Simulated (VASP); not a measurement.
# Si (a cell with a defect) in VASP: single point with PBEsol

Aim: the single point of Si (a cell with a defect) with PBEsol.

All numbers are computed with VASP 6.6.1; they aren't measurements. Logs are shortened: lines on timing, memory, paths and dates and some standing lists are left out, and cuts for length are marked.

## 1. The cell of the first run

The cell holds a defect, 17 atoms: a = 7.679 Å, b = 7.679 Å, c = 7.679 Å, α = 60.00°, β = 60.00°, γ = 60.00°.

## 2. Single point, PBEsol

The input, INCAR:

```
SYSTEM = Si
ALGO = Normal ; EDIFF = 1E-6
ENCUT = 400 ; GGA = PS
GGA_COMPAT = .FALSE. ; ISIF = 2
ISMEAR = 0 ; LASPH = .TRUE.
LCHARG = .FALSE. ; LREAL = .FALSE.
LWAVE = .FALSE. ; NBANDS = 48
NELM = 120 ; PREC = Accurate
SIGMA = 0.05
```

The input, KPOINTS:

```
k-points
0
G
  2 2 2
  0 0 0
```

The input, POSCAR:

```
Si
1.0
    0.0000000000      5.4300000000      5.4300000000
    5.4300000000      0.0000000000      5.4300000000
    5.4300000000      5.4300000000      0.0000000000
Si
17
Direct
   -0.0081012891     -0.0021626151     -0.0019543278
    0.0614044199      0.1473764273      0.1475858195
   -0.0081388582     -0.0021760589      0.5161646409
    0.1404250460      0.1088351750      0.6272930018
   -0.0081380295      0.5159557090     -0.0019676796
    0.1404255064      0.6270846225      0.1090430018
    0.0712926335      0.4773878453      0.4775961326
    0.1403003683      0.6271373849      0.6273456722
    0.4415796501      0.0203759669      0.0205811234
    0.6198639042      0.1152535912      0.1154677716
    0.5124442910     -0.0280687845      0.5092774401
    0.6198495396      0.1153581952      0.6526451197
    0.5124433702      0.5090691529     -0.0278651013
    0.6198512891      0.6524426335      0.1155651013
    0.5123247698      0.5093728361      0.5095833333
    0.6910191529      0.6039832413      0.6041889503
    0.5649414365      0.3128217311      0.3130125230
```

Potentials or basis: VASP PAW PBE potentials, release 64 (Si).

On the command line:

```bash
> cat potpaw_PBE.64/Si/POTCAR > POTCAR
> mpirun -np 1 vasp_std > vasp.out
```

OUTCAR:

```text
SYSTEM = Si
   EDIFF = 1E-6
   ENCUT = 400
   GGA = PS
   ISIF = 2
   ISMEAR = 0
   LASPH = .TRUE.
   LREAL = .FALSE.
   NELM = 120
   PREC = Accurate

 ion  position               nearest neighbor table
   1  0.992  0.998  0.998-   4 2.33   6 2.33  10 2.33   2 2.34
   2  0.061  0.147  0.148-   3 2.34   5 2.34   1 2.34   9 2.38  17 3.11
   3  0.992  0.998  0.516-   8 2.33   4 2.33  12 2.33   2 2.34
   4  0.140  0.109  0.627-   3 2.33   1 2.33  11 2.33   7 2.34
   5  0.992  0.516  0.998-   8 2.33   6 2.33  14 2.33   2 2.34
   6  0.140  0.627  0.109-   5 2.33   1 2.33  13 2.33   7 2.34
   7  0.071  0.477  0.478-   8 2.34   4 2.34   6 2.34  16 2.38  17 3.10
   8  0.140  0.627  0.627-   3 2.33   5 2.33  15 2.33   7 2.34
   9  0.442  0.020  0.021-  14 2.34  12 2.34  10 2.34   2 2.38
  10  0.620  0.115  0.115-   1 2.33   9 2.34  17 2.41  11 2.47  13 2.47
  11  0.512  0.972  0.509-   4 2.33  16 2.34  17 2.41  10 2.47  12 2.48
  12  0.620  0.115  0.653-   3 2.33   9 2.34  17 2.41  15 2.48  11 2.48
  13  0.512  0.509  0.972-   6 2.33  16 2.34  17 2.41  10 2.47  14 2.48
  14  0.620  0.652  0.116-   5 2.33   9 2.34  17 2.41  15 2.48  13 2.48
  15  0.512  0.509  0.510-   8 2.33  16 2.34  17 2.40  12 2.48  14 2.48
  16  0.691  0.604  0.604-  15 2.34  13 2.34  11 2.34   7 2.38
  17  0.565  0.313  0.313-  15 2.40  14 2.41  12 2.41  13 2.41  11 2.41  10 2.41   7 3.10   2 3.11

  LATTYP: Found a face centered cubic cell.
 ALAT       =    10.8600000000

  Lattice vectors:

 A1 = (   0.0000000000,   5.4300000000,   5.4300000000)
 A2 = (   5.4300000000,   0.0000000000,   5.4300000000)
 A3 = (   5.4300000000,   5.4300000000,   0.0000000000)

Analysis of symmetry for initial positions (statically):
=====================================================================
 Subroutine PRICEL returns:
 Original cell was already a primitive cell.

 Routine SETGRP: Setting up the symmetry group for a
 face centered cubic supercell.

 Subroutine GETGRP returns: Found  1 space group operations
 (whereof  1 operations were pure point group operations)
 out of a pool of 48 trial point group operations.

The static configuration has the point symmetry C_1 .

Analysis of symmetry for dynamics (positions and initial velocities):
=====================================================================
 Subroutine PRICEL returns:
 Original cell was already a primitive cell.

 Routine SETGRP: Setting up the symmetry group for a
 face centered cubic supercell.

 Subroutine GETGRP returns: Found  1 space group operations
 (whereof  1 operations were pure point group operations)
 out of a pool of 48 trial point group operations.

The dynamic configuration has the point symmetry C_1 .

 Subroutine INISYM returns: Found  1 space group operations
 (whereof  1 operations are pure point group operations),
 and found     1 'primitive' translations

----------------------------------------------------------------------------------------

                                     Primitive cell

  volume of cell :     320.2060

  direct lattice vectors                    reciprocal lattice vectors
     0.000000000  5.430000000  5.430000000    -0.092081031  0.092081031  0.092081031
     5.430000000  0.000000000  5.430000000     0.092081031 -0.092081031  0.092081031
     5.430000000  5.430000000  0.000000000     0.092081031  0.092081031 -0.092081031

  length of vectors
     7.679179644  7.679179644  7.679179644     0.159489025  0.159489025  0.159489025

  position of ions in fractional coordinates (direct lattice)
     0.991898711  0.997837385  0.998045672
     0.061404420  0.147376427  0.147585820
     0.991861142  0.997823941  0.516164641
     0.140425046  0.108835175  0.627293002
     0.991861970  0.515955709  0.998032320
     0.140425506  0.627084622  0.109043002
[... 9 lines left out ...]
     0.691019153  0.603983241  0.604188950
     0.564941436  0.312821731  0.313012523

  ion indices of the primitive-cell ions
   primitive index   ion index
                 1           1
                 2           2
                 3           3
                 4           4
                 5           5
                 6           6
[... 9 lines left out ...]
                16          16
                17          17

----------------------------------------------------------------------------------------

 KPOINTS: k-points

Automatic generation of k-mesh.
 Grid dimensions read from file:
 generate k-points for:    2    2    2

 Generating k-lattice:

  Cartesian coordinates                     Fractional coordinates (reciprocal lattice)
    -0.046040516  0.046040516  0.046040516     0.500000000  0.000000000  0.000000000
     0.046040516 -0.046040516  0.046040516     0.000000000  0.500000000  0.000000000
     0.046040516  0.046040516 -0.046040516     0.000000000  0.000000000  0.500000000

  Length of vectors
     0.079744512  0.079744512  0.079744512

  Shift w.r.t. Gamma in fractional coordinates (k-lattice)
     0.000000000  0.000000000  0.000000000

 Subroutine IBZKPT returns following result:
 ===========================================

 Found      8 irreducible k-points:

 Following reciprocal coordinates:
            Coordinates               Weight
  0.000000  0.000000  0.000000      1.000000
  0.500000  0.000000  0.000000      1.000000
  0.000000  0.500000  0.000000      1.000000
  0.000000  0.000000  0.500000      1.000000
  0.500000  0.500000  0.500000      1.000000
  0.500000  0.500000  0.000000      1.000000
  0.000000  0.500000  0.500000      1.000000
  0.500000  0.000000  0.500000      1.000000
   k-points           NKPTS =      8   k-points in BZ     NKDIM =      8   number of bands    NBANDS=     48
   number of dos      NEDOS =    301   number of ions     NIONS =     17
   total plane-waves  NPLWV = 125000
   dimension x,y,z NGX =    50 NGY =   50 NGZ =   50
   dimension x,y,z NGXF=   100 NGYF=  100 NGZF=  100
   ions per type =              17
   NGX,Y,Z   is equivalent  to a cutoff of  10.82, 10.82, 10.82 a.u.
   NGXF,Y,Z  is equivalent  to a cutoff of  21.65, 21.65, 21.65 a.u.
 SYSTEM =  Si
   PREC   = accura    normal or accurate (medium, high low for compatibility)
   ISTART =      0    job   : 0-new  1-cont  2-samecut
   ICHARG =      2    charge: 1-file 2-atom 10-const
   ISPIN  =      1    spin polarized calculation?
   LNONCOLLINEAR =      F non collinear calculations
   LSORBIT =      F    spin-orbit coupling
   LASPH  =      T    aspherical Exc in radial PAW
   ENCUT  =  400.0 eV  29.40 Ry    5.42 a.u.  12.52 12.52 12.52*2*pi/ulx,y,z
   NELM   =    120;   NELMIN=  2; NELMDL= -5     # of ELM steps
   EDIFF  = 0.1E-05   stopping-criterion for ELM
   LREAL  =      F    real-space projection
   EDIFFG = 0.1E-04   stopping-criterion for IOM
   NSW    =      0    number of steps for IOM
   IBRION =     -1    ionic relax: 0-MD 1-quasi-New 2-CG
   NFREE  =      0    steps in history (QN), initial steepest desc. (CG)
   ISIF   =      2    stress and relaxation
   ISYM   =      2    0-nonsym 1-usesym 2-fastsym
   POTIM  = 0.5000    time-step for ionic-motion
   TEBEG  =    0.0;   TEEND  =   0.0 temperature during run
   PSTRESS=    0.0 pullay stress
   NELECT =      68.0000    total number of electrons
   NUPDOWN=      -1.0000    fix difference up-down
   EMIN   =  10.00;   EMAX   =-10.00  energy-range for DOS
   EFERMI =   0.00;   METHOD = LEGACY
   ISMEAR =     0;   SIGMA  =   0.05  broadening in eV -4-tet -1-fermi 0-gaus
   EFERMI_NEDOS =   21; number of points for ismear=-14 and -15
   IALGO  =     38    algorithm
   IMIX   =      4    mixing-type and parameters
     AMIX     =   0.40;   BMIX     =  1.00
     AMIX_MAG =   1.60;   BMIX_MAG =  1.00
  volume/ion in A,a.u.               =      18.84       127.11
  Fermi-wavevector in a.u.,A,eV,Ry     =   0.976715  1.845724 12.979587  0.953973
  Thomas-Fermi vector in A             =   2.107356
   LORBIT       =      0    0 simple, 1 ext, 2 COOP (PROOUT), +10 PAW based schemes
   GGA     = PS    functional components
   LHFCALC =     F    Hartree Fock is set to
   AEXX    =    0.0000 exact exchange contribution
   IVDW    =     0    specifies the selected vdW correction
   LEPSILON=     F    determine dielectric tensor
   LRPA    =     F    only Hartree local field effects (RPA)
 non-spin polarized calculation
 Gauss-broadening in eV      SIGMA  =   0.05
  energy-cutoff  :      400.00
  volume of cell :      320.21
 maximum number of plane-waves:      5817
   NGX = 25   NGY = 25   NGZ = 25

 number of electron      68.0000001 magnetization

 Free energy of the ion-electron system (eV)
  ---------------------------------------------------
  ext. energy  EPLUGINS =         0.00000000
  ---------------------------------------------------
  free energy    TOTEN  =       -93.62374112 eV

  energy without entropy =      -93.62026346  energy(sigma->0) =      -93.62200229

 E-fermi :   6.5542     XC(G=0):  -9.8262

 val. band max:        6.5097089739   @ k =   0.5000   0.0000   0.0000
 cond. band min:       6.6099339216   @ k =   0.0000   0.0000   0.0000
 fundamental gap:      0.1002249477
 Fermi energy:         6.5542056427

 k-point     1 :       0.0000    0.0000    0.0000
  band No.  band energies     occupation
      1      -6.2724      2.00000
      2      -3.9040      2.00000
      3      -3.6801      2.00000
      4      -3.6785      2.00000
      5      -3.4067      2.00000
      6      -2.5712      2.00000
[... 38 lines left out ...]
     45       8.6101      0.00000
     46       8.7645      0.00000

 k-point     2 :       0.5000    0.0000    0.0000
  band No.  band energies     occupation
      1      -5.8689      2.00000
      2      -4.9229      2.00000
      3      -3.4589      2.00000
      4      -3.4564      2.00000
      5      -3.3882      2.00000
      6      -3.0203      2.00000
[... 286 lines left out ...]
 k-point     8 :       0.5000    0.0000    0.5000
  band No.  band energies     occupation
      1      -5.6613      2.00000
      2      -4.7501      2.00000
      3      -4.1224      2.00000
      4      -3.9330      2.00000
      5      -3.8411      2.00000
      6      -3.6397      2.00000
[... 38 lines left out ...]
     45      10.2488      0.00000
     46      10.3438      0.00000
 [bands above 46 left out]

------------------------ aborting loop because EDIFF is reached ----------------------------------------

  FORCE on cell =-STRESS in cart. coord.  units (eV):
  Direction    XX          YY          ZZ          XY          YZ          ZX
  --------------------------------------------------------------------------------------
  -------------------------------------------------------------------------------------
  Total        5.0183018      5.0346062      5.0345620      0.7848498     -0.8133591      0.7847102
  in kB       25.1094890     25.1910695     25.1908482      3.9270609     -4.0697097      3.9263627
  external PRESSURE =      25.1638022 kB  Pullay stress =       0.0000000 kB

 VOLUME and BASIS-vectors are now :
 -----------------------------------------------------------------------------
  energy-cutoff  :      400.00
  volume of cell :      320.21
      direct lattice vectors                 reciprocal lattice vectors
     0.000000000  5.430000000  5.430000000    -0.092081031  0.092081031  0.092081031
     5.430000000  0.000000000  5.430000000     0.092081031 -0.092081031  0.092081031
     5.430000000  5.430000000  0.000000000     0.092081031  0.092081031 -0.092081031

 POSITION                                       TOTAL-FORCE (eV/Angst)
 -----------------------------------------------------------------------------------
     10.83765     10.80540     10.80427         0.004476     -0.000658     -0.000671
      1.60165      1.13482      1.13368        -0.003291     -0.001843     -0.001789
      8.22096      8.18858     10.80399         0.000007     -0.009020      0.000971
      3.99718      4.16871      1.35348         0.003208     -0.000461      0.003799
      8.22095     10.80513      8.18745        -0.000013      0.000972     -0.009027
      3.99717      1.35461      4.16758         0.003250      0.003785     -0.000474
[... 9 lines left out ...]
      6.56038      7.03298      7.03186         0.000319      0.000212      0.000248
      3.39828      4.76729      4.76625        -0.017863     -0.004175     -0.004738
 -----------------------------------------------------------------------------------
    total drift:                                0.000281     -0.000117     -0.000117

  FREE ENERGIE OF THE ION-ELECTRON SYSTEM (eV)
  ---------------------------------------------------
  free  energy   TOTEN  =       -93.6237411227 eV

  energy  without entropy=      -93.6202634561  energy(sigma->0) =      -93.62200229
```

It took 2.3 min on 1 thread of Intel Xeon 8481C, shared host; peak memory 0.34 GiB.

Results:

* Free energy: -93.6237 eV
* Pressure: 2.5 GPa
* Largest force: 0.019 eV/Å
* Band gap on the k mesh: 0.10 eV

Forces in eV/Å, atoms in the order of the input:
```
Si   0.004 -0.001 -0.001
Si  -0.003 -0.002 -0.002
Si   0.000 -0.009  0.001
Si   0.003  0.000  0.004
Si   0.000  0.001 -0.009
Si   0.003  0.004  0.000
Si  -0.007  0.001  0.001
Si  -0.007 -0.001 -0.001
Si   0.005  0.003  0.003
Si   0.010  0.001  0.001
Si   0.002  0.008  0.004
Si  -0.002 -0.005 -0.005
Si   0.002  0.004  0.008
Si  -0.002 -0.005 -0.005
Si   0.007  0.007  0.007
Si   0.000  0.000  0.000
Si  -0.018 -0.004 -0.005
```

Stress tensor (GPa, compression positive):
```
 2.51  0.39  0.39
 0.39  2.52 -0.41
 0.39 -0.41  2.52
```

Caveat: the k points lie up to 0.50 Å⁻¹ apart; the PAW data sets were made with another functional, which shifts forces and pressure a little.
